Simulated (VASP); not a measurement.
# Se (P3_121) in VASP: notebook, part 2 of 2

VASP 6.6.1. The steps go on from the part before.

## Step 3: Single point, PBE (28.03 Å³/atom)

This run uses another cell than the first one, of 28.03 Å³/atom.

File INCAR:

```
SYSTEM = Se
  PREC = Accurate
  ENCUT = 520
  EDIFF = 1E-6
  ISMEAR = 0
  SIGMA = 0.02
  LREAL = .FALSE.
  LASPH = .TRUE.
  NELM = 100
  ALGO = Normal
  ISIF = 2
  LWAVE = .FALSE.
  LCHARG = .FALSE.
  GGA = PE
  NBANDS = 16
```

File KPOINTS:

```
regular mesh
0
G
  6 6 6
  0 0 0
```

File POSCAR:

```
Se
1.0
    4.3809307344      0.0000000000      0.0000000000
   -2.1904653672      3.7939973082      0.0000000000
    0.0000000000      0.0000000000      5.0595832274
Se
3
Direct
    0.2269703241      0.0000000000      0.3333333333
    0.0000000000      0.2269703241      0.6666666667
    0.7730296759      0.7730296759      0.0000000000
```

Potentials or basis: VASP PAW PBE potentials, release 64 (Se).

Command:

```bash
$ cat potpaw_PBE.64/Se/POTCAR > POTCAR
$ mpirun -np 1 vasp_std > vasp.out
```

OUTCAR:

```text
SYSTEM = Se
   PREC = Accurate
   ENCUT = 520
   EDIFF = 1E-6
   ISMEAR = 0
   LREAL = .FALSE.
   LASPH = .TRUE.
   NELM = 100
   ISIF = 2
   GGA = PE

 ion  position               nearest neighbor table
   1  0.227  0.000  0.333-   3 2.41   2 2.41
   2  0.000  0.227  0.667-   3 2.41   1 2.41
   3  0.773  0.773  0.000-   2 2.41   1 2.41

  LATTYP: Found a hexagonal cell.
 ALAT       =     4.3809307344
 C/A-ratio  =     1.1549105736

[... 651 lines left out ...]

  FORCE on cell =-STRESS in cart. coord.  units (eV):
  Direction    XX          YY          ZZ          XY          YZ          ZX
  --------------------------------------------------------------------------------------
  -------------------------------------------------------------------------------------
  Total        0.2578551      0.2578551      0.3312758     -0.0000000      0.0000000     -0.0000000
  in kB        4.9125633      4.9125633      6.3113482     -0.0000000      0.0000000     -0.0000000
  external PRESSURE =       5.3788249 kB  Pullay stress =       0.0000000 kB

 VOLUME and BASIS-vectors are now :
 -----------------------------------------------------------------------------
  energy-cutoff  :      520.00
  volume of cell :       84.10
      direct lattice vectors                 reciprocal lattice vectors
     4.380930734  0.000000000  0.000000000     0.228261997  0.131787126  0.000000000
    -2.190465367  3.793997308  0.000000000     0.000000000  0.263574251  0.000000000
     0.000000000  0.000000000  5.059583227     0.000000000  0.000000000  0.197644738

 POSITION                                       TOTAL-FORCE (eV/Angst)
 -----------------------------------------------------------------------------------
      0.99434      0.00000      1.68653         0.025880     -0.000000      0.000000
     -0.49717      0.86112      3.37306        -0.012940      0.022412     -0.000000
      1.69329      2.93287      0.00000        -0.012940     -0.022412     -0.000000
 -----------------------------------------------------------------------------------
    total drift:                                0.000000     -0.000000     -0.000000

  FREE ENERGIE OF THE ION-ELECTRON SYSTEM (eV)
  ---------------------------------------------------
  free  energy   TOTEN  =       -10.5043107058 eV

  energy  without entropy=      -10.5043107058  energy(sigma->0) =      -10.50431071
```

Wall time 37 s (1 thread of Intel Xeon Platinum 8488C (Sapphire Rapids), shared host); peak memory 0.22 GiB.

Results:

```yaml
Free_energy: -10.5043 eV
Pressure: 0.5 GPa
Largest_force: 0.026 eV/Å
Band_gap_on_the_k_mesh: 0.89 eV (least direct gap 1.06 eV)
```

Forces on the atoms (eV/Å):
```
Se   0.026  0.000  0.000
Se  -0.013  0.022  0.000
Se  -0.013 -0.022  0.000
```

## Step 4: Single point, PBE (28.93 Å³/atom)

This run uses another cell than the first one, of 28.93 Å³/atom.

File INCAR:

```
  ALGO = Normal
  EDIFF = 1E-6
  ENCUT = 520
  GGA = PE
  ISIF = 2
  ISMEAR = 0
  LASPH = T
  LCHARG = F
  LREAL = F
  LWAVE = F
  NBANDS = 16
  NELM = 60
  PREC = Accurate
  SIGMA = 0.02
```

File KPOINTS:

```
k-points
0
Gamma
  6 6 6
```

File POSCAR:

```
Se
1.0
    4.4565230475      0.0000000000      0.0000000000
   -2.2282615237      3.8594621717      0.0000000000
    0.0000000000      0.0000000000      5.0454404490
Se
3
Direct
    0.2226875901      0.0000000000      0.3333333333
    0.0000000000      0.2226875901      0.6666666667
    0.7773124099      0.7773124099      0.0000000000
```

Command:

```bash
$ cat potpaw_PBE.64/Se/POTCAR > POTCAR
$ mpirun -np 1 vasp_std > vasp.out
```

Run time: 36 s. Hardware: 1 thread of Intel Xeon Platinum 8488C (Sapphire Rapids), shared host; peak memory 0.22 GiB.

The run converged. Its results:

```yaml
Free_energy: -10.5090 eV
Pressure: 0.3 GPa
Largest_force: 0.026 eV/Å
Band_gap_on_the_k_mesh: 0.97 eV (least direct gap 1.17 eV)
```

Forces on the atoms (eV/Å):
```
Se   0.026  0.000  0.000
Se  -0.013  0.022  0.000
Se  -0.013 -0.022  0.000
```

Stress tensor (GPa, compression positive):
```
0.26 0.00 0.00
0.00 0.26 0.00
0.00 0.00 0.41
```

Levels at points of the mesh, in eV from the valence-band top:
```
           k point  band 7  band 8  band 9  band 10  band 11  band 12
(0.00, 0.00, 0.00)   -1.86   -1.86   -0.34     1.86     1.86     2.23
(0.50, 0.00, 0.00)   -2.69   -1.68   -0.90     1.94     2.34     3.89
(0.00, 0.00, 0.50)   -1.37   -1.37   -1.01     1.29     1.31     1.31
(0.50, 0.00, 0.50)   -1.69   -1.22    0.00     1.54     2.66     2.89
```

## Step 5: Single point, PBE

This run uses another cell than the first one, of 29.82 Å³/atom.

File INCAR:

```
SYSTEM = Se
ALGO = Normal
EDIFF = 1E-7
ENCUT = 520
GGA = PE
ISIF = 2
ISMEAR = 0
LASPH = .True.
LCHARG = .False.
LREAL = .False.
LWAVE = .False.
NBANDS = 16
NELM = 60
PREC = Accurate
SIGMA = 0.02
```

File KPOINTS:

```
k-points
0
Gamma
  6 6 6
  0 0 0
```

File POSCAR:

```
Se
1.0
    4.5257155708      0.0000000000      0.0000000000
   -2.2628577854      3.9193846546      0.0000000000
    0.0000000000      0.0000000000      5.0436524412
Se
3
Direct
    0.2185979076      0.0000000000      0.3333333333
    0.0000000000      0.2185979076      0.6666666667
    0.7814020924      0.7814020924      0.0000000000
```

Command:

```bash
$ cat potpaw_PBE.64/Se/POTCAR > POTCAR
$ mpirun -np 1 vasp_std > vasp.out
```

Wall time 40 s (1 thread of Intel Xeon Platinum 8488C (Sapphire Rapids), shared host); peak memory 0.22 GiB.

The run converged. Its results:

```
Free energy            : -10.5105 eV
Pressure               : 0.1 GPa
Largest force          : 0.027 eV/Å
Band gap on the k mesh : 1.02 eV (least direct gap 1.24 eV)
```

Forces on the atoms (eV/Å):
```
Se   0.027  0.000  0.000
Se  -0.013  0.023  0.000
Se  -0.013 -0.023  0.000
```

Levels at points of the mesh, in eV from the valence-band top:
| k point | band 5 | band 6 | band 7 | band 8 | band 9 | band 10 | band 11 | band 12 | band 13 | band 14 |
| --- | --- | --- | --- | --- | --- | --- | --- | --- | --- | --- |
| (0.00, 0.00, 0.00) | -3.73 | -3.42 | -1.85 | -1.85 | -0.31 | 1.93 | 1.93 | 2.30 | 5.88 | 6.65 |
| (0.50, 0.00, 0.00) | -4.39 | -3.08 | -2.59 | -1.70 | -0.86 | 2.01 | 2.43 | 3.84 | 5.66 | 7.50 |
| (0.00, 0.00, 0.50) | -3.23 | -3.23 | -1.32 | -1.32 | -0.95 | 1.35 | 1.39 | 1.39 | 6.51 | 7.51 |
| (0.50, 0.00, 0.50) | -4.14 | -3.95 | -1.57 | -1.12 | 0.00 | 1.55 | 2.64 | 2.94 | 6.34 | 7.91 |

## Step 6: Single point, PBE (30.72 Å³/atom)

This run uses another cell than the first one, of 30.72 Å³/atom.

File INCAR:

```
PREC = Accurate
ENCUT = 520
EDIFF = 1E-6
ISMEAR = 0
SIGMA = 0.02
LREAL = False
LASPH = True
NELM = 60
ALGO = Normal
ISIF = 2
LWAVE = False
LCHARG = True
GGA = PE
LELF = True
LVHAR = True
NBANDS = 16
```

File KPOINTS:

```
regular mesh
0
Gamma
  6 6 6
```

File POSCAR:

```
Se
1.0
    4.5938938802      0.0000000000      0.0000000000
   -2.2969469401      3.9784288026      0.0000000000
    0.0000000000      0.0000000000      5.0419086337
Se
3
Direct
    0.2146772546      0.0000000000      0.3333333333
    0.0000000000      0.2146772546      0.6666666667
    0.7853227454      0.7853227454      0.0000000000
```

Potentials or basis: VASP PAW PBE potentials, release 64 (Se).

Command:

```bash
$ cat potpaw_PBE.64/Se/POTCAR > POTCAR
$ mpirun -np 1 vasp_std > vasp.out
```

It took 37 s on 1 thread of Intel Xeon Platinum 8488C (Sapphire Rapids), shared host; peak memory 0.22 GiB.

It converged, with:

```yaml
Free_energy: -10.5096 eV
Pressure: 0.0 GPa
Largest_force: 0.035 eV/Å
Band_gap_on_the_k_mesh: 1.08 eV (least direct gap 1.31 eV)
```

Forces on the atoms (eV/Å):
```
Se   0.035  0.000  0.000
Se  -0.018  0.030  0.000
Se  -0.018 -0.030  0.000
```

Levels at points of the mesh, in eV from the valence-band top:
```csv
k point,band 6,band 7,band 8,band 9,band 10,band 11,band 12,band 13
"(0.00, 0.00, 0.00)",-3.35,-1.84,-1.84,-0.29,2.01,2.01,2.38,5.77
"(0.50, 0.00, 0.00)",-2.99,-2.50,-1.71,-0.82,2.08,2.51,3.81,5.82
"(0.00, 0.00, 0.50)",-3.23,-1.27,-1.27,-0.89,1.39,1.47,1.47,6.59
"(0.50, 0.00, 0.50)",-3.91,-1.45,-1.03,0.00,1.55,2.63,2.99,6.36
```

A k mesh can miss the band edges.

## Step 7: Summary

```csv
task,cell,k mesh,cutoff (eV),smearing,gap on the mesh (eV),pressure (GPa),largest force (eV/Å)
relaxation of cell and atoms,"relaxed to 10 GPa from a = 3.814, b = 3.814, c = 5.010 Å, angles 90.0, 90.0, 120.0°, 3 atoms, atomic positions A",12 × 12 × 8,600,gaussian 0.01 eV,0.04,10.0,-
single point,"a = 4.381, b = 4.381, c = 5.060 Å, angles 90.0, 90.0, 120.0°, 3 atoms, atomic positions B",6 × 6 × 6,520,gaussian 0.02 eV,0.89,0.5,0.03
single point,"a = 4.457, b = 4.457, c = 5.045 Å, angles 90.0, 90.0, 120.0°, 3 atoms, atomic positions C",6 × 6 × 6,520,gaussian 0.02 eV,0.97,0.3,0.03
single point,"a = 4.526, b = 4.526, c = 5.044 Å, angles 90.0, 90.0, 120.0°, 3 atoms, atomic positions D",6 × 6 × 6,520,gaussian 0.02 eV,1.02,0.1,0.03
single point,"a = 4.594, b = 4.594, c = 5.042 Å, angles 90.0, 90.0, 120.0°, 3 atoms, atomic positions E",6 × 6 × 6,520,gaussian 0.02 eV,1.08,0.0,0.04
```

Alike in all rows: level PBE; potentials or basis VASP PAW PBE potentials, release 64 (Se); no spin polarisation.

Caveats: the cell is relaxed towards a set pressure, so the run minimises the enthalpy, not the energy (at least some runs).

Absolute energies hang on the potentials; compare differences alone.
